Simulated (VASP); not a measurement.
Wanted: the native input for a VASP 6.6.1 run.

| Quantity | Value |
| --- | --- |
| Task | single point |
| Functional | LDA |
| Potentials or basis | VASP PAW LDA potentials, release 64 (Zr_sv) |
| Cutoff | 500 eV |
| k mesh | 15 × 15 × 8 |
| Occupations | gaussian, width 0.1 eV |
| Spin | no spin polarisation |
| Dipole correction | no |
| Further INCAR settings | ALGO = Normal; EDIFF = 1e-06; NBANDS = 19 |

The structure of Zr lies in POSCAR:

```
Zr
1.0
    3.1433764863      0.0000000000      0.0000000000
   -1.5716882432      2.7222438908      0.0000000000
    0.0000000000      0.0000000000      5.0918250854
Zr
2
Direct
    0.3333333333      0.6666666667      0.2500000000
    0.6666666667      0.3333333333      0.7500000000
```

The input as run:

INCAR

```
SYSTEM = Zr
  ALGO = Normal
  EDIFF = 1E-6
  ENCUT = 500
  GGA = CA
  GGA_COMPAT = .False.
  ISIF = 2
  ISMEAR = 0
  LASPH = .True.
  LCHARG = .True.
  LELF = .True.
  LREAL = .False.
  LVHAR = .True.
  LWAVE = .False.
  NBANDS = 19
  NELM = 120
  PREC = Accurate
  SIGMA = 0.1
```

KPOINTS

```
k-points
0
Gamma
  15 15 8
  0 0 0
```

Potentials or basis: VASP PAW LDA potentials, release 64 (Zr_sv).

Run with:

```console
$ cat potpaw_LDA.64/Zr_sv/POTCAR > POTCAR
$ mpirun -np 1 vasp_std > vasp.out
```

Results of the run:

The pressure is 0.1 GPa and the band gap on the k mesh is zero (bands 12 and 13 overlap by 1.35 eV).

Run time: 60 s on 1 thread of Intel Xeon 8481C, with other jobs on the host, peak memory 0.2 GiB.
